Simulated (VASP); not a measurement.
A run of VASP 6.6.1 is set up as follows.

File INCAR:

```
PREC = Accurate
ENCUT = 400
EDIFF = 1E-6
ISMEAR = 0
SIGMA = 0.02
LREAL = F
LASPH = T
NELM = 120
ALGO = Normal
ISIF = 2
LWAVE = F
LCHARG = F
LDIPOL = T
IDIPOL = 3
DIPOL = 0.5 0.5 0.500
GGA = CA
NBANDS = 16
GGA_COMPAT = F
NELMDL = -8
```

Contents of KPOINTS:

```
regular mesh
0
Gamma
  12 12 1
```

File POSCAR:

```
GaAs
1.0
    4.0240000000      0.0000000000      0.0000000000
   -2.0120000000      3.4848862248      0.0000000000
    0.0000000000      0.0000000000     28.0000000000
Ga As
1 1
Direct
    0.3333333333      0.6666666667      0.5051071429
    0.6666666667      0.3333333333      0.4948928571
```

Potentials or basis: VASP PAW LDA potentials, release 64 (Ga_d, As).

Run with:

```sh
$ cat potpaw_LDA.64/Ga_d/POTCAR potpaw_LDA.64/As/POTCAR > POTCAR
$ mpirun -np 1 vasp_std > vasp.out
```

Task: Predict the band gap on the k mesh.

Result: 0.37 eV (least direct gap 1.05 eV).

Task: Predict the largest force.

Result: 0.245 eV/Å.

Forces in eV/Å, atoms in the order of the input:
```
Ga   0.000  0.000  0.245
As   0.000  0.000 -0.245
```

Caveat: semilocal functionals underestimate gaps, and a narrow one can read as zero.

The LDA single point behind this (2 atoms in its input) took 2.4 min of wall time on one MPI rank of Intel Xeon 8481C. The host was shared, so the time is rough.
